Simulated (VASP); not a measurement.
# KSi54 (a cell with a defect) in VASP: a series of runs

KSi54 (a cell with a defect) is run at these levels: PBE; tasks: single point.

Everything below comes from runs of VASP 6.6.1. Logs are shortened: lines on timing, memory, paths and dates and some standing lists are left out, and cuts for length are marked.

## (1) The cell of the first run

The cell holds a defect, 55 atoms: a = 11.604 Å, b = 11.604 Å, c = 11.604 Å, α = 60.00°, β = 60.00°, γ = 60.00°.

## (2) Single point, PBE (with an interstitial atom, then relaxed in part)

Input file INCAR:

```
SYSTEM = KSi54
PREC = Accurate
ENCUT = 520
EDIFF = 1E-6
ISMEAR = 0
SIGMA = 0.02
LREAL = Auto
LASPH = .TRUE.
NELM = 80
ALGO = Normal
ISIF = 2
LWAVE = .FALSE.
LCHARG = .FALSE.
GGA = PE
NELECT = 224.0
NBANDS = 146
LUSENCCL = .FALSE.
```

Input file KPOINTS:

```
Automatic mesh
0
G
  2 2 2
  0 0 0
```

Input file POSCAR:

```
KSi54
1.0
    8.2051406440      0.0000000000      8.2051406440
    8.2051406440      8.2051406440      0.0000000000
    0.0000000000      8.2051406440      8.2051406440
Si K
54 1
Direct
    0.2501093486      0.2500615930      0.2498939709
    0.2515458531      0.5805134991      0.2511677858
    0.2515267844      0.9169738390      0.2511398560
    0.5805852105      0.2514533964      0.2511755315
    0.5833642496      0.5832653141      0.2503520586
    0.5806149987      0.9170209785      0.2511473482
    0.9170652981      0.2514291977      0.2511390033
    0.9171004145      0.5805509029      0.2511389416
    0.9097613990      0.9096957735      0.2710131920
    0.2515548686      0.2514586349      0.5802762164
    0.2507391284      0.5832921768      0.5829376745
    0.2515319893      0.9169574809      0.5802932142
    0.5833926178      0.2506338766      0.5829408137
    0.5833729792      0.5832731905      0.5829349531
    0.5820792343      0.9182207031      0.5817036969
    0.9170495626      0.2514345374      0.5802994171
    0.9183405578      0.5819759560      0.5816796850
    0.9183406646      0.9182293211      0.5816742832
    0.2515642917      0.2514680910      0.9166370756
    0.2515601481      0.5805035012      0.9166835738
    0.2714364707      0.9096736748      0.9094092778
    0.5805751526      0.2514679357      0.9166977722
    0.5820855337      0.5819980259      0.9179254573
    0.5820740051      0.9182212193      0.9179308999
    0.9097399926      0.2713776727      0.9094061776
    0.9183417061      0.5819688589      0.9179384915
    0.9097499879      0.9096819443      0.9094434418
    0.1668937348      0.1668042290      0.1664655566
    0.1669311488      0.4999554527      0.1665114555
    0.1726968775      0.8275703319      0.1723004597
    0.4999988334      0.1668560770      0.1665278077
    0.5002497600      0.5001564793      0.1672949826
    0.5002349313      0.8325476806      0.1672966951
    0.8276471477      0.1726222928      0.1722853936
    0.8326476624      0.5001373126      0.1673006040
    0.8276924249      0.8276289132      0.1722928334
    0.1668770919      0.1667870422      0.4997968401
    0.1677016160      0.5001377384      0.4998449392
    0.1676969813      0.8325732360      0.4998261709
    0.5002382806      0.1675885785      0.4998563786
    0.5002059707      0.5001015064      0.4998111893
    0.5002338813      0.8325562654      0.4998452251
    0.8326736931      0.1675887131      0.4998299947
    0.8326567146      0.5001370135      0.4998378613
    0.8292946595      0.8291929966      0.5125305218
    0.1726803041      0.1726167189      0.8273266204
    0.1677032591      0.5001454967      0.8322230586
    0.1726949402      0.8275534136      0.8273638221
    0.5002464610      0.1675896253      0.8322251475
    0.5002565626      0.5001636871      0.8322162290
    0.5129211210      0.8291933247      0.8289089630
    0.8276305791      0.1726195888      0.8273764707
    0.8292834132      0.5128701696      0.8288889273
    0.8292851174      0.8291814011      0.8288986692
    0.0001971243      0.0001332804     -0.0002153699
```

Potentials or basis: VASP PAW PBE potentials, release 64 (Si, K_sv).

Launch:

```sh
> cat potpaw_PBE.64/Si/POTCAR potpaw_PBE.64/K_sv/POTCAR > POTCAR
> mpirun -np 1 vasp_std > vasp.out
```

OUTCAR:

```text
SYSTEM = KSi54
   PREC = Accurate
   ENCUT = 520
   EDIFF = 1E-6
   ISMEAR = 0
   LREAL = Auto
   LASPH = .TRUE.
   NELM = 80
   ISIF = 2
   GGA = PE
   NELECT = 224.0

 ion  position               nearest neighbor table
   1  0.250  0.250  0.250-  31 2.37  29 2.37  28 2.37  37 2.37
   2  0.252  0.581  0.251-  30 2.34  38 2.36  32 2.36  29 2.37
   3  0.252  0.917  0.251-  30 2.34  39 2.36  33 2.36  28 2.37
   4  0.581  0.251  0.251-  34 2.34  40 2.36  32 2.36  31 2.37
   5  0.583  0.583  0.250-  32 2.36  33 2.36  35 2.36  41 2.36
   6  0.581  0.917  0.251-  36 2.34  42 2.36  33 2.36  31 2.37
   7  0.917  0.251  0.251-  34 2.34  43 2.36  35 2.36  28 2.37
   8  0.917  0.581  0.251-  36 2.34  44 2.36  35 2.36  29 2.37
   9  0.910  0.910  0.271-  45 2.29  36 2.49  34 2.49  30 2.49  55 2.57
  10  0.252  0.251  0.580-  46 2.34  38 2.36  40 2.36  37 2.37
  11  0.251  0.583  0.583-  39 2.36  38 2.36  47 2.36  41 2.36
  12  0.252  0.917  0.580-  48 2.34  39 2.36  42 2.36  37 2.37
  13  0.583  0.251  0.583-  43 2.36  40 2.36  49 2.36  41 2.36
  14  0.583  0.583  0.583-  50 2.36  42 2.36  44 2.36  41 2.36
  15  0.582  0.918  0.582-  51 2.35  45 2.35  40 2.36  42 2.36
  16  0.917  0.251  0.580-  52 2.34  43 2.36  44 2.36  37 2.37
  17  0.918  0.582  0.582-  53 2.35  45 2.35  38 2.36  44 2.36
[... 22 lines left out ...]
  40  0.500  0.168  0.500-   4 2.36  10 2.36  13 2.36  15 2.36
  41  0.500  0.500  0.500-   5 2.36  14 2.36  11 2.36  13 2.36
  42  0.500  0.833  0.500-   6 2.36  12 2.36  14 2.36  15 2.36
  43  0.833  0.168  0.500-  16 2.36   7 2.36  13 2.36  18 2.36
  44  0.833  0.500  0.500-   8 2.36  16 2.36  14 2.36  17 2.36
  45  0.829  0.829  0.513-   9 2.29  15 2.35  17 2.35  18 2.35
  46  0.173  0.173  0.827-  19 2.34  10 2.34  25 2.49  21 2.49  55 2.83
  47  0.168  0.500  0.832-  20 2.36  19 2.36  11 2.36  26 2.36
  48  0.173  0.828  0.827-  20 2.34  12 2.34  21 2.49  27 2.49  55 2.83
  49  0.500  0.168  0.832-  22 2.36  19 2.36  13 2.36  24 2.36
  50  0.500  0.500  0.832-  22 2.36  20 2.36  14 2.36  23 2.36
  51  0.513  0.829  0.829-  21 2.29  23 2.35  24 2.35  15 2.35
  52  0.828  0.173  0.827-  22 2.34  16 2.34  25 2.49  27 2.49  55 2.83
  53  0.829  0.513  0.829-  25 2.29  23 2.35  26 2.35  17 2.35
  54  0.829  0.829  0.829-  27 2.29  24 2.35  26 2.35  18 2.35
  55  0.000  0.000  1.000-   9 2.57  21 2.57  27 2.57  25 2.57  46 2.83  52 2.83  34 2.83  48 2.83
                            36 2.83  30 2.83

  LATTYP: Found a face centered cubic cell.
 ALAT       =    16.4102812880

  Lattice vectors:

 A1 = (   8.2051406440,   0.0000000000,   8.2051406440)
 A2 = (   8.2051406440,   8.2051406440,   0.0000000000)
 A3 = (   0.0000000000,   8.2051406440,   8.2051406440)

Analysis of symmetry for initial positions (statically):
[... 224 lines left out ...]
   PSTRESS=    0.0 pullay stress
   NELECT =     224.0000    total number of electrons
   NUPDOWN=      -1.0000    fix difference up-down
   EMIN   =  10.00;   EMAX   =-10.00  energy-range for DOS
   EFERMI =   0.00;   METHOD = LEGACY
   ISMEAR =     0;   SIGMA  =   0.02  broadening in eV -4-tet -1-fermi 0-gaus
   EFERMI_NEDOS =   21; number of points for ismear=-14 and -15
   IALGO  =     38    algorithm
   IMIX   =      4    mixing-type and parameters
     AMIX     =   0.40;   BMIX     =  1.00
     AMIX_MAG =   1.60;   BMIX_MAG =  1.00
  volume/ion in A,a.u.               =      20.09       135.56
  Fermi-wavevector in a.u.,A,eV,Ry     =   0.961748  1.817441 12.584845  0.924960
  Thomas-Fermi vector in A             =   2.091147
   LORBIT       =      0    0 simple, 1 ext, 2 COOP (PROOUT), +10 PAW based schemes
   GGA     = PE    functional components
   LHFCALC =     F    Hartree Fock is set to
   AEXX    =    0.0000 exact exchange contribution
   IVDW    =     0    specifies the selected vdW correction
   LEPSILON=     F    determine dielectric tensor
   LRPA    =     F    only Hartree local field effects (RPA)
 non-spin polarized calculation
 Gauss-broadening in eV      SIGMA  =   0.02
  energy-cutoff  :      520.00
  volume of cell :     1104.81
 maximum number of plane-waves:     29794
 NGX is ok and might be reduce to    90

 number of electron     224.0000009 magnetization

 Free energy of the ion-electron system (eV)
  ---------------------------------------------------
  ext. energy  EPLUGINS =         0.00000000
  ---------------------------------------------------
  free energy    TOTEN  =      -295.21196077 eV

  energy without entropy =     -295.21196077  energy(sigma->0) =     -295.21196077

 E-fermi :   5.8276     XC(G=0):  -9.3859

 val. band max:        5.6972424340   @ k =   0.0000   0.0000   0.0000
 cond. band min:       6.3654681874   @ k =   0.5000   0.0000   0.5000
 fundamental gap:      0.6682257533
 Fermi energy:         5.8275629183

 k-point     1 :       0.0000    0.0000    0.0000
  band No.  band energies     occupation
      1     -24.2554      2.00000
      2      -8.4603      2.00000
      3      -8.4603      2.00000
      4      -8.4599      2.00000
      5      -6.0964      2.00000
      6      -4.8614      2.00000
[... 1005 lines left out ...]
    123       7.7652      0.00000
    124       7.7999      0.00000
 [bands above 124 left out]

------------------------ aborting loop because EDIFF is reached ----------------------------------------

  FORCE on cell =-STRESS in cart. coord.  units (eV):
  Direction    XX          YY          ZZ          XY          YZ          ZX
  --------------------------------------------------------------------------------------
  -------------------------------------------------------------------------------------
  Total        5.7346555      5.7441438      5.7447284      0.0018022     -0.0016965      0.0001137
  in kB        8.3162940      8.3300536      8.3309014      0.0026135     -0.0024603      0.0001649
  external PRESSURE =       8.3257497 kB  Pullay stress =       0.0000000 kB

 VOLUME and BASIS-vectors are now :
 -----------------------------------------------------------------------------
  energy-cutoff  :      520.00
  volume of cell :     1104.81
      direct lattice vectors                 reciprocal lattice vectors
     8.205140644  0.000000000  8.205140644     0.060937408 -0.060937408  0.060937408
     8.205140644  8.205140644  0.000000000     0.060937408  0.060937408 -0.060937408
     0.000000000  8.205140644  8.205140644    -0.060937408  0.060937408  0.060937408

 POSITION                                       TOTAL-FORCE (eV/Angst)
 -----------------------------------------------------------------------------------
      4.10397      4.10221      4.10260         0.008441     -0.002712      0.000012
      6.82716      6.82406      4.12484         0.002473     -0.001348      0.000214
      9.58771      9.58454      4.12445         0.000877     -0.002183      0.000533
      6.82699      4.12414      6.82471         0.002677      0.000273     -0.000757
      9.57236      6.83995      6.84076        -0.001189      0.004278      0.005020
     12.28831      9.58499      6.82473        -0.000707     -0.001461      0.000852
[... 47 lines left out ...]
     13.60795     13.60478     13.60563         0.005381      0.002857      0.003272
      0.00271      8.20447      8.20499        -0.016830      0.003455      0.001256
 -----------------------------------------------------------------------------------
    total drift:                               -0.014139      0.003567      0.001483

  FREE ENERGIE OF THE ION-ELECTRON SYSTEM (eV)
  ---------------------------------------------------
  free  energy   TOTEN  =      -295.2119607723 eV

  energy  without entropy=     -295.2119607723  energy(sigma->0) =     -295.21196077
```

Wall time 4.5 min (1 × NVIDIA H100 80GB with 1 thread of AMD EPYC 7R13 (Zen 3), shared host); peak memory 2.4 GiB.

What came out:

```
Free energy   : -295.2120 eV
Largest force : 0.035 eV/Å
```

Forces on the atoms (eV/Å):
```
Si   0.008 -0.003  0.000
Si   0.002 -0.001  0.000
Si   0.001 -0.002  0.001
Si   0.003  0.000 -0.001
Si  -0.001  0.004  0.005
Si  -0.001 -0.001  0.001
Si   0.000  0.001 -0.002
Si  -0.001  0.001 -0.002
Si  -0.016  0.020  0.021
Si   0.000 -0.001  0.000
Si   0.004 -0.004  0.003
Si   0.001 -0.001  0.002
Si   0.004  0.003 -0.003
Si  -0.002 -0.005 -0.004
Si   0.000  0.000  0.002
Si   0.000  0.002 -0.001
Si   0.000  0.003 -0.001
Si  -0.004  0.000  0.000
Si   0.000  0.001  0.001
Si   0.002  0.000  0.001
Si   0.018 -0.017  0.016
Si   0.002  0.000  0.001
Si   0.001  0.000  0.000
Si   0.000 -0.001  0.000
Si   0.019  0.016 -0.017
Si   0.000  0.001 -0.003
Si  -0.015 -0.021 -0.020
Si  -0.004  0.000  0.000
Si  -0.001  0.004 -0.003
Si   0.002  0.001  0.029
Si   0.000 -0.003  0.004
Si  -0.004 -0.001 -0.001
Si   0.000  0.003 -0.001
Si   0.003  0.031  0.003
Si   0.000  0.000  0.003
Si  -0.035 -0.002  0.001
Si  -0.003  0.001  0.000
Si   0.001  0.000  0.000
Si   0.000  0.000  0.000
Si   0.000  0.000 -0.001
Si  -0.002  0.000  0.000
Si   0.000  0.001 -0.002
Si   0.000  0.000  0.000
Si   0.000 -0.002  0.000
Si   0.005 -0.003 -0.002
Si   0.029 -0.001  0.000
Si   0.000  0.000  0.000
Si   0.002 -0.029 -0.002
Si   0.000  0.001  0.000
Si  -0.003  0.001  0.000
Si  -0.001  0.003 -0.004
Si   0.003 -0.004 -0.031
Si  -0.002 -0.005  0.004
Si   0.005  0.003  0.003
K   -0.017  0.003  0.001
```

Caveat: the cell carries a net charge on a neutralising background, which shifts energy and pressure; the cell differs from its parent crystal (with an interstitial atom, then relaxed in part); the cell is charged against a uniform background, so pressure and absolute levels hang on convention.

(Part 1 of 2 ends here.)
